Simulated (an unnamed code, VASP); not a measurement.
# Two plane-wave programs on TaBr4

```xyz
5
Lattice="4.2875 -4.5609 0.0000 4.2875 4.5609 0.0000 0.0000 0.0000 3.8148" Properties=species:S:1:pos:R:3 pbc="T T T"
Ta    0.0000    0.0000    0.0000
Br    2.3981    0.0000    0.0000
Br    4.2875    2.9049    1.9074
Br    4.2875   -2.9049    1.9074
Br    6.1768    0.0000    0.0000
```

Change from the starting cell: species swapped into the OsCl4 type (Cmmm, No. 65).

Alike in both runs: task single point; functional PBE; k mesh 4 × 4 × 4; occupations gaussian, width 0.1 eV; no spin polarisation.

```csv
,VASP,unnamed code
version,VASP 6.6.1,unnamed code
potentials or method,"VASP PAW PBE potentials, release 64 (Ta_pv, Br)","scalar-relativistic, plane waves, PAW"
plane-wave cutoff (eV),520,420
valence electrons in the cell,39,41
```

The unnamed code gave:

```
gap on the k mesh at the Fermi level (eV)                     : none
pressure (GPa)                                                : 7.5
traceless stress, the component that is largest in VASP (GPa) : 0.93
rms of the force components (eV/Å)                            : 0.822
```

Problem. Estimate VASP's values.

Solution. gap on the k mesh at the Fermi level (eV): none; pressure (GPa): 7.5; traceless stress, the component that is largest in VASP (GPa): 0.94; rms of the force components (eV/Å): 0.830.

Atom by atom the forces differ by 0.008 eV/Å (rms over components). A gap of «none» marks a metal or a gap that the smearing closes. With one functional, cell and mesh, what is left measures potentials, basis and numerics. VASP's potentials hold 39 valence electrons a cell and the unnamed code's 41, so a difference there can come from the potentials and not from the codes.

The k mesh is coarse, so the values compare programs but aren't converged. Spin-orbit coupling is off throughout.

Time and hardware:

- unnamed code: 5.6 s of wall time on 1 thread of an Arm Neoverse V1, started by `dft run input.yaml --threads 1 --pin off --max-ram 2560MiB --backend cpu --events-out ev --progress --plain --runs-dir out`.

Each time is that of a single run on a host shared with other jobs, which can slow it. A run may also have computed things that aren't shown. The unnamed code was a development build. These times show the scale of the cost.
